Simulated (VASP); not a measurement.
# Al in VASP: a series of runs

Runs on Al. Level: PBE. Tasks: single point.

All numbers are computed with VASP 6.6.1; they aren't measurements. Logs are shortened: lines on timing, memory, paths and dates and some standing lists are left out, and cuts for length are marked.

## Step 1: The cell of the first run

The cell holds a slab with vacuum, 28 atoms: a = 8.591 Å, b = 8.591 Å, c = 15.677 Å, α = 90.00°, β = 90.00°, γ = 60.00°.

## Step 2: Single point, PBE

INCAR reads:

```
SYSTEM = Al
  ALGO = Normal
  EDIFF = 1E-6
  ENCUT = 520
  GGA = PE
  ISIF = 2
  ISMEAR = -1
  LASPH = .TRUE.
  LCHARG = .FALSE.
  LREAL = Auto
  LWAVE = .FALSE.
  NBANDS = 62
  NELM = 60
  PREC = Accurate
  SIGMA = 0.05
```

KPOINTS reads:

```
k-points
0
G
  2 2 1
  0 0 0
```

POSCAR reads:

```
Al
1.0
    8.5913470000      0.0000000000      0.0000000000
    4.2956740000      7.4403250000      0.0000000000
    0.0000000000      0.0000000000     15.6765370000
Al
28
Direct
    0.1111123195      0.1111107378      0.0637895984
    0.4444477091      0.1111107378      0.0637895984
    0.7777830988      0.1111107378      0.0637895984
    0.1111138883      0.4444429511      0.0637895984
    0.4444492779      0.4444429511      0.0637895984
    0.7777730280      0.4444429511      0.0637895984
    0.1111154570      0.7777751644      0.0637895984
    0.4444508467      0.7777751644      0.0637895984
    0.7777745968      0.7777751644      0.0637895984
   -0.0506213346      0.1275481918      0.2183709323
    0.3130216945      0.1097667105      0.2112201183
    0.5443172516      0.2216838646      0.2617925120
   -0.0327397920      0.4398329374      0.2603955198
    0.2474657127      0.5280280095      0.2017920157
    0.5862574977      0.4854089035      0.1942393272
   -0.1240286458      0.8699619976      0.2217772969
    0.2597036456      0.8250849257      0.2270335598
    0.6320727717      0.7493221062      0.1966186792
    0.0783967655     -0.0892837342      0.3981938103
    0.3358169552      0.0929260483      0.3894865301
    0.7110252685     -0.0264370172      0.3823739899
    0.0067992477      0.3595676264      0.4231801960
    0.5011173613      0.2843155373      0.4732996835
    0.7856244260      0.2665071754      0.3650997666
   -0.0156797298      0.6794998874      0.3655271569
    0.3871662911      0.5701363852      0.3695267647
    0.6102844944      0.6858840172      0.3653166512
   -0.2964427627      0.5336863645      0.5076695191
```

Potentials or basis: VASP PAW PBE potentials, release 64 (Al).

Command:

```bash
$ cat potpaw_PBE.64/Al/POTCAR > POTCAR
$ mpirun -np 1 vasp_std > vasp.out
```

OUTCAR:

```text
SYSTEM = Al
   EDIFF = 1E-6
   ENCUT = 520
   GGA = PE
   ISIF = 2
   ISMEAR = -1
   LASPH = .TRUE.
   LREAL = Auto
   NELM = 60
   PREC = Accurate

 ion  position               nearest neighbor table
   1  0.111  0.111  0.064-  10 2.76   3 2.86   4 2.86   7 2.86   2 2.86   6 2.86   8 2.86  11 2.89
                            17 3.33
   2  0.444  0.111  0.064-  11 2.57   9 2.86   4 2.86   5 2.86   8 2.86   1 2.86   3 2.86
   3  0.778  0.111  0.064-   6 2.86   1 2.86   5 2.86   7 2.86   2 2.86   9 2.86  10 2.88  16 3.06

   4  0.111  0.444  0.064-  14 2.72   7 2.86   2 2.86   1 2.86   5 2.86   9 2.86   6 2.86  13 3.33

   5  0.444  0.444  0.064-  15 2.49  14 2.62   6 2.86   8 2.86   2 2.86   7 2.86   3 2.86   4 2.86

   6  0.778  0.444  0.064-  15 2.54   5 2.86   3 2.86   8 2.86   9 2.86   1 2.86   4 2.86  18 3.08

   7  0.111  0.778  0.064-  14 2.85   4 2.86   5 2.86   3 2.86   1 2.86   8 2.86   9 2.86  17 2.98
                            16 3.04
   8  0.444  0.778  0.064-  18 2.57   9 2.86   6 2.86   5 2.86   2 2.86   7 2.86   1 2.86  17 2.93
                            15 2.99
   9  0.778  0.778  0.064-  18 2.50  16 2.85   8 2.86   2 2.86   6 2.86   4 2.86   3 2.86   7 2.86

  10  0.949  0.128  0.218-  16 2.59  17 2.64  24 2.65   1 2.76  13 2.84   3 2.88  11 3.05  15 3.12
                            12 3.23  19 3.25
  11  0.313  0.110  0.211-   2 2.57  17 2.72  12 2.72  20 2.80   1 2.89  18 2.94  13 3.01  10 3.05
                            14 3.35
  12  0.544  0.222  0.262-  21 2.67  15 2.68  11 2.72  14 2.76  24 2.80  16 3.01  26 3.10  10 3.23
                            20 3.23  23 3.35
  13  0.967  0.440  0.260-  22 2.62  25 2.70  10 2.84  18 2.95  11 3.01  14 3.01  24 3.11  27 3.18
                            15 3.27   4 3.33
  14  0.247  0.528  0.202-   5 2.62  17 2.64   4 2.72  15 2.75  12 2.76   7 2.85  26 2.99  13 3.01
                            16 3.09  25 3.23  11 3.35
  15  0.586  0.485  0.194-  18 2.49   5 2.49   6 2.54  12 2.68  14 2.75  17 2.91   8 2.99  10 3.12
                            26 3.12  24 3.23  27 3.25  13 3.27
  16  0.876  0.870  0.222-  10 2.59  25 2.66  18 2.79  21 2.81   9 2.85  12 3.01   7 3.04   3 3.06
                            14 3.09  17 3.12
  17  0.260  0.825  0.227-  14 2.64  10 2.64  11 2.72  15 2.91  26 2.93   8 2.93  18 2.97   7 2.98
                            19 3.00  16 3.12   1 3.33
  18  0.632  0.749  0.197-  15 2.49   9 2.50   8 2.57  27 2.73  16 2.79  11 2.94  13 2.95  17 2.97
                             6 3.08
  19  0.078  0.911  0.398-  25 2.54  26 2.84  24 2.87  21 2.93  17 3.00  10 3.25  20 3.29
  20  0.336  0.093  0.389-  22 2.65  11 2.80  21 2.85  23 2.96  27 3.11  12 3.23  19 3.29
  21  0.711  0.974  0.382-  25 2.46  12 2.67  23 2.76  16 2.81  20 2.85  24 2.90  19 2.93  27 3.01

  22  0.007  0.360  0.423-  24 2.57  13 2.62  28 2.62  20 2.65  25 2.81  27 3.28
  23  0.501  0.284  0.473-  26 2.69  21 2.76  24 2.92  20 2.96  12 3.35
  24  0.786  0.267  0.365-  22 2.57  10 2.65  12 2.80  19 2.87  21 2.90  23 2.92  28 3.02  26 3.10
                            13 3.11  27 3.13  15 3.23
  25  0.984  0.679  0.366-  21 2.46  19 2.54  16 2.66  13 2.70  22 2.81  26 3.10  27 3.19  14 3.23

  26  0.387  0.570  0.370-  27 2.56  23 2.69  19 2.84  17 2.93  14 2.99  12 3.10  24 3.10  25 3.10
                            15 3.12
  27  0.610  0.686  0.365-  28 2.51  26 2.56  18 2.73  21 3.01  20 3.11  24 3.13  13 3.18  25 3.19
                            15 3.25  22 3.28
  28  0.704  0.534  0.508-  27 2.51  22 2.62  24 3.02

  LATTYP: Found a hexagonal cell.
 ALAT       =     8.5913474624
 C/A-ratio  =     1.8246889756

  Lattice vectors:

 A1 = (  -4.2956740000,  -7.4403250000,   0.0000000000)
 A2 = (   8.5913470000,   0.0000000000,   0.0000000000)
 A3 = (   0.0000000000,   0.0000000000,  15.6765370000)

Analysis of symmetry for initial positions (statically):
=====================================================================
 Subroutine PRICEL returns:
 Original cell was already a primitive cell.

[... 46 lines left out ...]
 non-spin polarized calculation
  energy-cutoff  :      520.00
  volume of cell :     1002.08
 maximum number of plane-waves:     26988
 NGX is ok and might be reduce to    64

 number of electron      84.0000000 magnetization

 Free energy of the ion-electron system (eV)
  ---------------------------------------------------
  ext. energy  EPLUGINS =         0.00000000
  ---------------------------------------------------
  free energy    TOTEN  =       -93.91141006 eV

  energy without entropy =      -93.81983679  energy(sigma->0) =      -93.86562343

 E-fermi :   1.5407     XC(G=0):  -6.1174

 val. band max:        1.5132156765   @ k =   0.5000   0.5000   0.0000
 cond. band min:       1.5642930028   @ k =   0.0000   0.5000   0.0000
 fundamental gap:      0.0510773263
 Fermi energy:         1.5406788811

 k-point     1 :       0.0000    0.0000    0.0000
  band No.  band energies     occupation
      1      -8.5036      2.00000
      2      -7.1669      2.00000
      3      -6.2859      2.00000
      4      -6.1066      2.00000
      5      -5.8088      2.00000
      6      -5.7397      2.00000
[... 46 lines left out ...]
     53       2.8728      0.00000
     54       2.9331      0.00000

 k-point     2 :       0.5000    0.0000    0.0000
  band No.  band energies     occupation
      1      -8.0148      2.00000
      2      -7.7208      2.00000
      3      -6.7040      2.00000
      4      -6.5325      2.00000
      5      -6.3692      2.00000
      6      -6.1383      2.00000
[... 46 lines left out ...]
     53       3.3004      0.00000
     54       3.3951      0.00000

 k-point     3 :       0.5000    0.5000    0.0000
  band No.  band energies     occupation
      1      -8.0595      2.00000
      2      -7.6136      2.00000
      3      -6.7532      2.00000
      4      -6.6337      2.00000
      5      -6.3735      2.00000
      6      -6.1372      2.00000
[... 46 lines left out ...]
     53       3.2957      0.00000
     54       3.4856      0.00000

 k-point     4 :       0.0000    0.5000    0.0000
  band No.  band energies     occupation
      1      -8.0349      2.00000
      2      -7.6637      2.00000
      3      -6.6927      2.00000
      4      -6.6168      2.00000
      5      -6.4416      2.00000
      6      -6.1305      2.00000
[... 46 lines left out ...]
     53       3.2975      0.00000
     54       3.4118      0.00000
 [bands above 54 left out]

------------------------ aborting loop because EDIFF is reached ----------------------------------------

  FORCE on cell =-STRESS in cart. coord.  units (eV):
  Direction    XX          YY          ZZ          XY          YZ          ZX
  --------------------------------------------------------------------------------------
  -------------------------------------------------------------------------------------
  Total       -6.4239354     -9.1583942      1.4909988      0.1745511     -0.5690909     -1.1290044
  in kB      -10.2708987    -14.6428838      2.3838811      0.2790808     -0.9098901     -1.8051069
  external PRESSURE =      -7.5099671 kB  Pullay stress =       0.0000000 kB

 VOLUME and BASIS-vectors are now :
 -----------------------------------------------------------------------------
  energy-cutoff  :      520.00
  volume of cell :     1002.08
      direct lattice vectors                 reciprocal lattice vectors
     8.591347000  0.000000000  0.000000000     0.116396183 -0.067201373  0.000000000
     4.295674000  7.440325000  0.000000000     0.000000000  0.134402731  0.000000000
     0.000000000  0.000000000 15.676537000     0.000000000  0.000000000  0.063789598

 POSITION                                       TOTAL-FORCE (eV/Angst)
 -----------------------------------------------------------------------------------
      1.43190      0.82670      1.00000         0.024011     -0.037167      0.063956
      4.29570      0.82670      1.00000         0.274415     -0.013289     -0.349774
      7.15950      0.82670      1.00000         0.016482      0.006542      0.378245
      2.86380      3.30680      1.00000        -0.105974     -0.049339      0.158463
      5.72760      3.30680      1.00000        -0.310288     -0.286710     -1.276821
      8.59130      3.30680      1.00000         0.550797     -0.093537     -0.368130
[... 20 lines left out ...]
      8.18950      5.10320      5.72690         0.718095      1.106478     -0.878478
      8.33705      3.97080      7.95850        -0.505485     -0.632459      0.132076
 -----------------------------------------------------------------------------------
    total drift:                               -0.001834     -0.000777      0.017228

  FREE ENERGIE OF THE ION-ELECTRON SYSTEM (eV)
  ---------------------------------------------------
  free  energy   TOTEN  =       -93.9114100647 eV

  energy  without entropy=      -93.8198367946  energy(sigma->0) =      -93.86562343
```

Wall time 12 min (1 thread of Intel Xeon 8259CL, shared host); peak memory 0.91 GiB.

Results:

* Free energy: -93.9114 eV
* Largest force: 2.016 eV/Å
* Band gap on the k mesh: zero (bands 42 and 43 overlap by 0.21 eV)

Forces on the atoms (eV/Å):
```
Al   0.024 -0.037  0.064
Al   0.274 -0.013 -0.350
Al   0.016  0.007  0.378
Al  -0.106 -0.049  0.158
Al  -0.310 -0.287 -1.277
Al   0.551 -0.094 -0.368
Al  -0.010  0.001  0.179
Al  -0.458  0.126 -0.601
Al   0.556  0.021 -0.706
Al   0.202  0.907 -0.067
Al  -0.437  0.310  0.352
Al   0.178 -0.066  0.132
Al  -0.114  0.046 -0.963
Al  -1.035 -0.159  0.778
Al  -0.034 -0.804  1.848
Al  -0.265 -0.353 -0.478
Al   0.366 -0.170  0.497
Al   0.593  0.813  1.302
Al   0.738  0.906 -0.381
Al   0.189 -0.489 -0.088
Al  -0.576  0.668  0.262
Al   0.679  0.094  0.448
Al   0.134  0.003 -0.639
Al  -0.616  0.103  0.221
Al   0.077 -1.726  0.241
Al  -0.829 -0.232 -0.197
Al   0.718  1.106 -0.878
Al  -0.505 -0.632  0.132
```

Caveat: the k points lie up to 0.42 Å⁻¹ apart; the atoms stand as in a frame of molecular dynamics; there is no dipole correction, which matters where the two faces differ.

## Step 3: Single point, PBE

INCAR reads:

```
SYSTEM = Al
PREC = Accurate ; ENCUT = 520
EDIFF = 1E-6 ; ISMEAR = -1
SIGMA = 0.05 ; LREAL = Auto
LASPH = .TRUE. ; NELM = 60
ALGO = Normal ; ISIF = 2
LWAVE = .FALSE. ; LCHARG = .FALSE.
GGA = PE ; NBANDS = 62
```

KPOINTS reads:

```
regular mesh
0
G
  2 2 1
  0 0 0
```

POSCAR reads:

```
Al
1.0
    8.5913470000      0.0000000000      0.0000000000
    4.2956740000      7.4403250000      0.0000000000
    0.0000000000      0.0000000000     15.6765370000
Al
28
Direct
    0.1111123195      0.1111107378      0.0637895984
    0.4444477091      0.1111107378      0.0637895984
    0.7777830988      0.1111107378      0.0637895984
    0.1111138883      0.4444429511      0.0637895984
    0.4444492779      0.4444429511      0.0637895984
    0.7777730280      0.4444429511      0.0637895984
    0.1111154570      0.7777751644      0.0637895984
    0.4444508467      0.7777751644      0.0637895984
    0.7777745968      0.7777751644      0.0637895984
   -0.0109817238      0.1820081784      0.2197041349
    0.3030705679      0.1718742125      0.2154429897
    0.5679049681      0.2228128476      0.2437336766
   -0.0580196210      0.4855970673      0.2639741162
    0.2237370687      0.5423822212      0.2354920605
    0.5916431530      0.5262942143      0.2260001683
   -0.0738665707      0.8789804209      0.2230467099
    0.2803462863      0.8402052330      0.2396511423
    0.5899172523      0.8508364890      0.2292343009
   -0.0011852637     -0.0247032220      0.3545681039
    0.2936343072     -0.0081044847      0.3968542287
    0.6521024272     -0.0725237137      0.3878662743
    0.0014019842      0.3355364181      0.4161059295
    0.3852385971      0.2664265338      0.3763267359
    0.6772784124      0.2216569841      0.4286023118
    0.0362883882      0.6035220236      0.4497039110
    0.3953900456      0.5812514910      0.3927972103
    0.6841031813      0.6187229725      0.3994058126
   -0.2756822494      0.4347121934      0.5384480003
```

Potentials or basis: VASP PAW PBE potentials, release 64 (Al).

Command:

```bash
$ cat potpaw_PBE.64/Al/POTCAR > POTCAR
$ mpirun -np 1 vasp_std > vasp.out
```

Run time: 13 min. Hardware: 1 thread of Intel Xeon 8259CL, shared host; peak memory 0.91 GiB.

The run converged. Its results:

```
Free energy   : -93.7981 eV
Largest force : 2.301 eV/Å
```

Forces on the atoms (eV/Å):
```
Al   0.220 -0.222 -0.103
Al   0.310 -0.178 -0.240
Al  -0.004 -0.013  0.661
Al   0.029  0.019  0.562
Al  -0.051  0.004  0.566
Al   0.070 -0.062  0.623
Al  -0.062 -0.107  0.466
Al  -0.005 -0.087  0.477
Al   0.075 -0.004  0.566
Al  -1.248 -0.036 -0.055
Al  -0.992  0.476  0.331
Al   1.620 -0.399 -0.915
Al   0.252  1.267 -0.330
Al   0.189 -0.013 -0.377
Al   0.232 -0.437 -0.187
Al  -1.246 -0.358 -1.632
Al  -0.218  0.078 -0.365
Al   0.874 -0.566 -0.370
Al   0.225  0.234  1.785
Al   0.511 -0.107 -0.300
Al   0.634  0.186  0.081
Al  -0.199 -1.502  0.019
Al  -2.159  0.668  0.432
Al   1.130 -0.019 -0.120
Al   0.730  0.746 -0.665
Al  -0.508  0.210 -0.047
Al  -0.195  0.363 -0.786
Al  -0.214 -0.141 -0.077
```

Levels at points of the mesh, in eV from the Fermi level:
```tsv
k point	band 38	band 39	band 40	band 41	band 42	band 43	band 44	band 45	band 46	band 47
(0.00, 0.00, 0.00)	-0.56	-0.45	-0.32	-0.28	-0.02	0.13	0.20	0.45	0.52	0.60
(0.50, 0.00, 0.00)	-0.83	-0.68	-0.41	-0.34	-0.08	0.02	0.17	0.37	0.42	0.84
(0.50, 0.50, 0.00)	-0.94	-0.54	-0.49	-0.19	-0.08	0.01	0.12	0.41	0.60	0.89
(0.00, 0.50, 0.00)	-0.89	-0.65	-0.51	-0.20	-0.02	0.10	0.19	0.30	0.58	0.64
```

Caveat: the k points lie up to 0.42 Å⁻¹ apart; the atoms stand as in a frame of molecular dynamics; there is no dipole correction, which matters where the two faces differ.

## Step 4: Single point, PBE

Edit INCAR of step 3 so:

```diff
@@ -4,3 +4,3 @@
 SIGMA = 0.05 ; LREAL = Auto
-LASPH = .TRUE. ; NELM = 60
+LASPH = .TRUE. ; NELM = 100
 ALGO = Normal ; ISIF = 2
```

KPOINTS reads:

```
Automatic mesh
0
G
  2 2 1
  0 0 0
```

POSCAR reads:

```
Al
1.0
    8.5913470000      0.0000000000      0.0000000000
    4.2956740000      7.4403250000      0.0000000000
    0.0000000000      0.0000000000     15.6765370000
Al
28
Direct
    0.1111123195      0.1111107378      0.0637895984
    0.4444477091      0.1111107378      0.0637895984
    0.7777830988      0.1111107378      0.0637895984
    0.1111138883      0.4444429511      0.0637895984
    0.4444492779      0.4444429511      0.0637895984
    0.7777730280      0.4444429511      0.0637895984
    0.1111154570      0.7777751644      0.0637895984
    0.4444508467      0.7777751644      0.0637895984
    0.7777745968      0.7777751644      0.0637895984
   -0.0467314826      0.2425431685      0.2175480465
    0.2800152841      0.2199635097      0.2101931058
    0.5922104366      0.2804716192      0.2095041781
   -0.0169370444      0.5530941189      0.2850565785
    0.2762654207      0.5215497979      0.2472293466
    0.5504904257      0.6193546653      0.2138546287
   -0.0806208766      0.9363703870      0.2613523637
    0.2252874351      0.8979446462      0.2015177204
    0.6116278460      0.8979715268      0.2108437597
    0.0331906038     -0.0695937341      0.4006433309
    0.3795562796     -0.0483043415      0.3420206899
    0.6498418651      0.0430626350      0.4281302688
    0.1065431902      0.1937415368      0.4366908329
    0.3781542759      0.3518529097      0.4102883181
    0.7412859059      0.3647286913      0.3544213878
    0.0606659873      0.6065864058      0.4387576159
    0.3680832043      0.6510199487      0.4235437967
    0.6867886183      0.7026977988      0.3845938679
   -0.2680923377      0.2798802472      0.4868485942
```

Command:

```bash
$ cat potpaw_PBE.64/Al/POTCAR > POTCAR
$ mpirun -np 1 vasp_std > vasp.out
```

It took 13 min on 1 thread of Intel Xeon 8259CL, shared host; peak memory 0.91 GiB.

The run converged. Its results:

- Free energy: -92.8245 eV
- Largest force: 3.441 eV/Å
- Band gap on the k mesh: zero (bands 42 and 43 overlap by 0.34 eV)

Forces on the atoms (eV/Å):
```
Al   0.064  0.281 -0.299
Al   0.289 -0.237 -0.392
Al   0.145 -0.061  0.325
Al  -0.129  0.079  0.415
Al   0.045  0.221 -0.192
Al  -0.070 -0.085  0.412
Al  -0.147 -0.015  0.348
Al   0.131  0.098 -0.497
Al   0.210 -0.128  0.069
Al  -0.316  0.612 -0.157
Al  -0.134 -0.138  0.575
Al   0.608 -1.399  0.385
Al  -1.587 -0.147 -0.577
Al   0.781  1.414  0.010
Al   0.424 -0.894  0.722
Al  -1.553 -0.011 -1.680
Al  -0.242 -0.204  0.368
Al   0.764  0.240  0.362
Al   0.360  0.232  1.508
Al  -0.547  0.480  0.365
Al   0.311 -1.156 -0.637
Al  -0.135  0.879 -0.250
Al  -0.113 -0.772 -0.441
Al   0.491  1.127 -3.214
Al  -0.537  0.517 -0.001
Al   0.819  0.349 -0.433
Al   0.389 -0.468  0.227
Al  -0.320 -0.816  2.680
```

Levels at points of the mesh, in eV from the Fermi level:
| k point | band 38 | band 39 | band 40 | band 41 | band 42 | band 43 | band 44 | band 45 | band 46 | band 47 |
| --- | --- | --- | --- | --- | --- | --- | --- | --- | --- | --- |
| (0.00, 0.00, 0.00) | -0.48 | -0.43 | -0.35 | -0.20 | 0.30 | 0.36 | 0.49 | 0.69 | 0.72 | 0.80 |
| (0.50, 0.00, 0.00) | -0.67 | -0.58 | -0.35 | -0.15 | -0.05 | -0.01 | 0.13 | 0.52 | 0.70 | 0.87 |
| (0.50, 0.50, 0.00) | -0.65 | -0.52 | -0.38 | -0.28 | -0.15 | 0.01 | 0.37 | 0.43 | 0.64 | 0.78 |
| (0.00, 0.50, 0.00) | -0.68 | -0.58 | -0.28 | -0.15 | -0.05 | -0.03 | 0.33 | 0.40 | 0.61 | 0.91 |

Caveat: the k points lie up to 0.42 Å⁻¹ apart; the atoms stand as in a frame of molecular dynamics; there is no dipole correction, which matters where the two faces differ.

## Step 5: Overview

```csv
cell,gap on the mesh (eV),largest force (eV/Å)
"as given, atomic positions A",none,2.02
"as given, atomic positions B",-,2.30
"as given, atomic positions C",none,3.44
```

Alike in all rows: task single point; level PBE; potentials or basis VASP PAW PBE potentials, release 64 (Al); no spin polarisation; k mesh 2 × 2 × 1; cutoff (eV) 520; smearing fermi-dirac 0.05 eV.

Caveats: all runs use coarse meshes; the atoms stand as in a frame of molecular dynamics; there is no dipole correction, which matters where the two faces differ.

Absolute energies hang on the potentials; compare differences alone.

The gap in the log of VASP goes by the Fermi energy; the results here count the filled bands.